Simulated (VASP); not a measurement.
Wanted: the native input for a VASP 6.6.1 run.

```
Task                   : single point
Functional             : PBE
Potentials or basis    : VASP PAW PBE potentials, release 64 (Rh_pv, C, O)
Cutoff                 : 520 eV
k mesh                 : 6 × 6 × 1
Occupations            : gaussian, width 0.1 eV
Spin                   : no spin polarisation
Dipole correction      : yes
Further INCAR settings : ALGO = Normal; EDIFF = 1e-06; NBANDS = 108
```

The structure of Rh12CO lies in POSCAR:

```
Rh12CO
1.0
    5.4163401145      0.0000000000      0.0000000000
   -2.7081700572      4.6906881347      0.0000000000
    0.0000000000      0.0000000000     22.2964585464
Rh C O
12 1 1
Direct
    0.3333333333      0.1666666667      0.1794006879
    0.3333333333      0.6666666667      0.1794006879
    0.8333333333      0.1666666667      0.1794006879
    0.8333333333      0.6666666667      0.1794006879
    0.1666666667      0.3333333333      0.2757740067
    0.1666666667      0.8333333333      0.2757740067
    0.6666666667      0.3333333333      0.2757740067
    0.6666666667      0.8333333333      0.2757740067
    0.0000000000      0.0000000000      0.3720975925
    0.0000000000      0.5000000000      0.3720975925
    0.5000000000      0.0000000000      0.3720975925
    0.5000000000      0.5000000000      0.3720975925
    0.5000000000      0.2500000000      0.4514823969
    0.2527015298      0.1263535327      0.4514823969
```

The input as run:

INCAR

```
PREC = Accurate ; ENCUT = 520
EDIFF = 1E-6 ; ISMEAR = 0
SIGMA = 0.1 ; LREAL = False
LASPH = True ; NELM = 100
ALGO = Normal ; ISIF = 2
LWAVE = False ; LCHARG = True
LDIPOL = True ; IDIPOL = 3
DIPOL = 0.5 0.5 0.301 ; GGA = PE
LELF = True ; LVHAR = True
LVACPOTAV = True ; NBANDS = 108
```

KPOINTS

```
regular mesh
0
Gamma
  6 6 1
```

Potentials or basis: VASP PAW PBE potentials, release 64 (Rh_pv, C, O).

The run is started by

```console
$ cat potpaw_PBE.64/Rh_pv/POTCAR potpaw_PBE.64/C/POTCAR potpaw_PBE.64/O/POTCAR > POTCAR
$ mpirun -np 1 vasp_std > vasp.out
```

It gave:

```
Largest force          : 5.586 eV/Å
Band gap on the k mesh : zero (bands 95 and 96 overlap by 0.86 eV)
```

Wall time 25 min on 1 thread of Intel(R) Xeon(R) 6975P-C (Granite Rapids), with other jobs on the host, peak memory 0.92 GiB.
